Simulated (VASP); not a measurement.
Set up this calculation in VASP 6.6.1, as the native input.

| Quantity | Value |
| --- | --- |
| Task | single point |
| Functional | PBE |
| Potentials or basis | VASP PAW PBE potentials, release 64 (Cm, Se) |
| Cutoff | 520 eV |
| k mesh | 5 × 5 × 3 |
| Occupations | gaussian, width 0.05 eV |
| Spin | collinear spin |
| Starting moments | [7.07, -7.07, -0.02, 0.02, 0.0, 0.0] μB |
| Hubbard terms | Cm f U = 1.0 eV |
| Dipole correction | no |
| Further INCAR settings | ALGO = Normal; EDIFF = 1e-07; NBANDS = 43 |

The structure of CmSe2 lies in POSCAR:

```
CmSe2
1.0
    4.3024139615      0.0000000000      0.0000000000
    0.0000000000      4.3024139615      0.0000000000
    0.0000000000      0.0000000000      7.5852290926
Cm Se
2 4
Direct
    0.5000000000      0.0000000000      0.2058000000
    0.0000000000      0.5000000000      0.7942000000
    0.5000000000      0.0000000000      0.6497000000
    0.0000000000      0.5000000000      0.3503000000
    0.0000000000      0.0000000000      0.0000000000
    0.5000000000      0.5000000000      0.0000000000
```

One way to write it, as run:

INCAR

```
PREC     = Accurate       # precision mode
ENCUT    = 520            # plane-wave cutoff, eV
EDIFF    = 1E-7           # SCF threshold, eV
ISMEAR   = 0              # smearing method
SIGMA    = 0.05           # smearing width, eV
LREAL    = F              # projectors in reciprocal space
LASPH    = T              # aspherical terms in the spheres
NELM     = 150            # most SCF steps
ALGO     = Normal         # electronic algorithm
ISIF     = 2              # what is computed and relaxed
LWAVE    = F              # write WAVECAR
LCHARG   = F              # write CHGCAR
ISPIN    = 2              # spin polarisation
MAGMOM   = 7.07 -7.07 -0.02 0.02 0 0 # initial moments
LORBIT   = 11             # projections on sites
LMAXMIX  = 6              # l up to which the mixer works
LDAU     = T              # DFT+U
LDAUTYPE = 2            
LDAUL    = 3 -1           # shell
LDAUU    = 1 0            # U, eV
LDAUJ    = 0 0          
LDAUPRINT= 1            
GGA      = PE             # functional
NBANDS   = 43             # bands
```

KPOINTS

```
Automatic mesh
0
Gamma
  5 5 3
```

Potentials or basis: VASP PAW PBE potentials, release 64 (Cm, Se).

The run is started by

```sh
$ cat potpaw_PBE.64/Cm/POTCAR potpaw_PBE.64/Se/POTCAR > POTCAR
$ mpirun -np 1 vasp_std > vasp.out
```

It gave:

```yaml
Pressure: 12.8 GPa
Largest_force: 5.171 eV/Å
Band_gap_on_the_k_mesh: zero (filled and empty bands overlap)
Net_moment: 0.00 μB per cell
Site_moments: Cm +6.61, -6.61; Se -0.00, +0.00 (each value once) μB
Valence_electrons_inside_the_program's_atomic_spheres: Cm 16.40; Se 3.77, 4.05 (each value once)
```

Caveat: the magnetic or orbital state may not be the lowest; the cell stands under pressure; spin-orbit coupling is left out, which moves the levels of the heavy elements; forces of over 1 eV/Å act on the atoms, so gaps and moduli don't describe the material at rest.

It took 4.3 min on 1 thread of Intel(R) Xeon(R) 6975P-C (Granite Rapids), with other jobs on the host, peak memory 0.36 GiB.
